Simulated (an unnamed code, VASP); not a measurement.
# AlNi3 in VASP and in the unnamed code

```xyz
4
Lattice="-0.0667 2.7352 2.7352 2.7352 -0.0667 2.7352 2.7352 2.7352 -0.0667" Properties=species:S:1:pos:R:3 pbc="T T T"
Al    2.7019    2.7019    2.7019
Ni    1.3509    1.3509    1.3509
Ni    0.0000    0.0000    0.0000
Ni    4.0528    4.0528    4.0528
```

Alike in both runs: task single point; functional PBEsol; k mesh 14 × 14 × 14; occupations gaussian, width 0.15 eV; no spin polarisation.

|  | VASP | unnamed code |
| --- | --- | --- |
| version | VASP 6.6.1 | unnamed code |
| potentials or method | VASP PAW PBE potentials, release 64 (Al, Ni) | scalar-relativistic, plane waves, PAW |
| plane-wave cutoff (eV) | 520 | 520 |
| valence electrons in the cell | 33 | 57 |

```tsv
	VASP	unnamed code	unnamed code less VASP
gap on the k mesh at the Fermi level (eV)	none	none	-
pressure (GPa)	7.4	7.4	-0.02
traceless stress, the component that is largest in VASP (GPa)	4.40	4.43	+0.032
rms of the force components (eV/Å)	0.022	0.024	+0.0023
```

VASP's potentials were made for PBE, not for PBEsol, and the unnamed code warns of the same on its side. Atom by atom the forces differ by 0.002 eV/Å (rms over components). A gap of «none» marks a metal or a gap that the smearing closes. With one functional, cell and mesh, what is left measures potentials, basis and numerics. VASP's potentials hold 33 valence electrons a cell and the unnamed code's 57, so a difference there can come from the potentials and not from the codes.

Run times:

- unnamed code: 7.9 s of wall time on 4 threads of an AMD EPYC 7R43 (Zen 3), started by `dft run input.yaml --threads 4 --pin off --max-ram 8192MiB --backend cpu --events-out ev --progress --plain --runs-dir out`.

Each time is that of a single run on a shared host, so it is rough. A time includes anything else that the run computed. The unnamed code was a development build.
